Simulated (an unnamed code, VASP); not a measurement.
**One calculation of Ge, two programs**

```xyz
4
Lattice="3.9970 0.0000 0.0000 -1.9985 3.4615 0.0000 0.0000 0.0000 6.5964" Properties=species:S:1:pos:R:3 pbc="T T T"
Ge    1.9985    1.1538    0.2650
Ge    0.0000    2.3077    3.8632
Ge    1.9985    1.1538    2.7332
Ge    0.0000    2.3077    6.3314
```

Change from the starting cell: mode 6 (211.4 1/cm) frozen in, largest displacement -0.150 Å.

Alike in both runs: task single point; functional PBEsol; k mesh 12 × 12 × 8; occupations gaussian, width 0.15 eV; no spin polarisation.

|  | VASP | unnamed code |
| --- | --- | --- |
| version | VASP 6.6.1 | unnamed code |
| potentials or method | VASP PAW PBE potentials, release 64 (Ge_d) | scalar-relativistic, plane waves, PAW |
| plane-wave cutoff (eV) | 520 | 420 |
| valence electrons in the cell | 56 | 56 |

```tsv
	VASP	unnamed code	unnamed code less VASP
gap on the k mesh at the Fermi level (eV)	none	none	-
pressure (GPa)	0.4	0.5	+0.18
traceless stress, the component that is largest in VASP (GPa)	-1.50	-1.51	-0.011
rms of the force components (eV/Å)	0.884	0.882	-0.0016
```

VASP's potentials were made for PBE, not for PBEsol. Atom by atom the forces differ by 0.002 eV/Å (rms over components). A gap of «none» marks a metal or a gap that the smearing closes.

Time and hardware:

- unnamed code: 6.2 s of wall time on 2 threads of an AMD EPYC 7R43 (Zen 3), started by `dft run input.yaml --threads 2 --pin off --max-ram 5120MiB --backend cpu --events-out ev --progress --plain --runs-dir out`.

Each time is that of a single run on a host shared with other jobs, which can slow it. A time includes anything else that the run computed. The unnamed code was a development build. These times show the scale of the cost.
